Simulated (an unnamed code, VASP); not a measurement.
# Two plane-wave programs on Si3B2

```
CELL_PARAMETERS angstrom
3.37763 0.00000 0.00000
-1.68882 2.92511 0.00000
0.00000 0.00000 6.15841
ATOMIC_POSITIONS crystal
Si 0.00000 0.00000 0.00000
Si 0.33333 0.66667 0.65650
Si 0.66667 0.33333 0.34350
B 0.33333 0.66667 0.25963
B 0.66667 0.33333 0.74037
```

Alike in both runs: functional PBE; k mesh 12 × 12 × 8; occupations gaussian, width 0.1 eV; no spin polarisation.

The unnamed code relaxed the structure, and its values are those at the end. VASP's run is a single point on that final structure, the one shown.

|  | VASP | unnamed code |
| --- | --- | --- |
| version | VASP 6.6.1 | unnamed code |
| potentials or method | VASP PAW PBE potentials, release 64 (Si, B) | scalar-relativistic, plane waves, PAW |
| plane-wave cutoff (eV) | 520 | 420 |
| valence electrons in the cell | 18 | 18 |

The unnamed code gave:

- gap on the k mesh at the Fermi level (eV): none
- pressure (GPa): 0.0

Q: Estimate VASP's values.

A: gap on the k mesh at the Fermi level (eV): none; pressure (GPa): -0.1.

A gap of «none» marks a metal or a gap that the smearing closes.

How long it took:

|  | unnamed code | VASP |
| --- | --- | --- |
| wall time | 67 s | not given |
| run on | 1 thread | 1 core |
| processor | Arm Neoverse V2 | Intel Xeon Platinum 8259CL (Skylake/Cascade Lake) |
| launch command | `dft run input.yaml --threads 1 --pin off --max-ram 2560MiB --backend cpu --events-out ev --progress --plain --runs-dir out` | `mpirun -np 1 vasp_std > vasp.out` |

Each time is that of a single run on a shared host, so it is rough. The unnamed code's time covers its whole relaxation, of 12 steps. The unnamed code was a development build. These times show the scale of the cost.
